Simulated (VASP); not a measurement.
A run of VASP 6.6.1:

The input INCAR:

```
PREC     = Accurate       # precision mode
ENCUT    = 500            # plane-wave cutoff, eV
EDIFF    = 1E-6           # SCF threshold, eV
ISMEAR   = 0              # smearing method
SIGMA    = 0.1            # smearing width, eV
LREAL    = False          # projectors in reciprocal space
LASPH    = True           # aspherical terms in the spheres
NELM     = 120            # most SCF steps
ALGO     = Normal         # electronic algorithm
ISIF     = 2              # what is computed and relaxed
LWAVE    = False          # write WAVECAR
LCHARG   = True           # write CHGCAR
GGA      = PS             # functional
LELF     = True           # ELF
LVHAR    = True         
NBANDS   = 12             # bands
GGA_COMPAT= False
```

The input KPOINTS:

```
regular mesh
0
Gamma
  15 15 14
```

The input POSCAR:

```
Au
1.0
    2.7437837754     -0.0001056357     -0.0316869438
   -1.3719833709      2.3763449055      0.0000000000
    1.3429128857      0.7753311161      2.5039406671
Au
1
Direct
    0.0000000000      0.0000000000      0.0000000000
```

Potentials or basis: VASP PAW PBE potentials, release 64 (Au).

Run with:

```sh
$ cat potpaw_PBE.64/Au/POTCAR > POTCAR
$ mpirun -np 1 vasp_std > vasp.out
```

Hardware: 1 thread of Intel Xeon 8481C (shared host).

**Question.** How long does it take, and how much memory?

**Answer.** It took 2.3 min on 1 thread of Intel Xeon 8481C, on a shared host, peak memory 0.26 GiB. Counts: scf iterations 11, k points 848.
